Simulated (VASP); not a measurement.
Write the native input for VASP 6.6.1 that does the following.

```yaml
Task: single point
Functional: PBE
Potentials_or_basis: VASP PAW PBE potentials, release 64 (B, N)
Cutoff: 520 eV
k_mesh: 12 × 12 × 4
Occupations: gaussian, width 0.03 eV
Spin: no spin polarisation
Dipole_correction: no
Further_INCAR_settings: ALGO = Normal; EDIFF = 1e-06; NBANDS = 36
```

The structure of BN (an interface model) lies in POSCAR:

```
BN
1.0
    2.5625923802      0.0000000000      0.0000000000
   -1.2812961399      2.2192700907      0.0000000000
    0.0000000000      0.0000000000     12.5540885766
B N
6 6
Direct
    0.0000000000      0.0000000000      0.0000000000
    0.3333330000      0.6666670000      0.1666666134
    0.6666670000      0.3333330000      0.3333333067
    0.0000000000      0.0000000000      0.4999999200
    0.6666670000      0.3333330000      0.6666666134
    0.3333330000      0.6666670000      0.8333332267
    0.0000000000      0.0000000000      0.1250000000
    0.3333330000      0.6666670000      0.2916666134
    0.6666670000      0.3333330000      0.4583333067
    0.0000000000      0.0000000000      0.6249999200
    0.6666670000      0.3333330000      0.7916666134
    0.3333330000      0.6666670000      0.9583332267
```

The input as run:

INCAR

```
SYSTEM = BN
PREC = Accurate
ENCUT = 520
EDIFF = 1E-6
ISMEAR = 0
SIGMA = 0.03
LREAL = .False.
LASPH = .True.
NELM = 120
ALGO = Normal
ISIF = 2
LWAVE = .False.
LCHARG = .False.
GGA = PE
NBANDS = 36
GGA_COMPAT = .False.
```

KPOINTS

```
Automatic mesh
0
Gamma
  12 12 4
  0 0 0
```

Potentials or basis: VASP PAW PBE potentials, release 64 (B, N).

Run with:

```console
$ cat potpaw_PBE.64/B/POTCAR potpaw_PBE.64/N/POTCAR > POTCAR
$ mpirun -np 1 vasp_std > vasp.out
```

Results of the run:

- Pressure: 0.7 GPa
- Largest force: 0.183 eV/Å
- Band gap on the k mesh: 5.20 eV (least direct gap 7.16 eV)

It took 3.8 min on 1 thread of Intel Xeon 8259CL (shared host), peak memory 0.24 GiB.
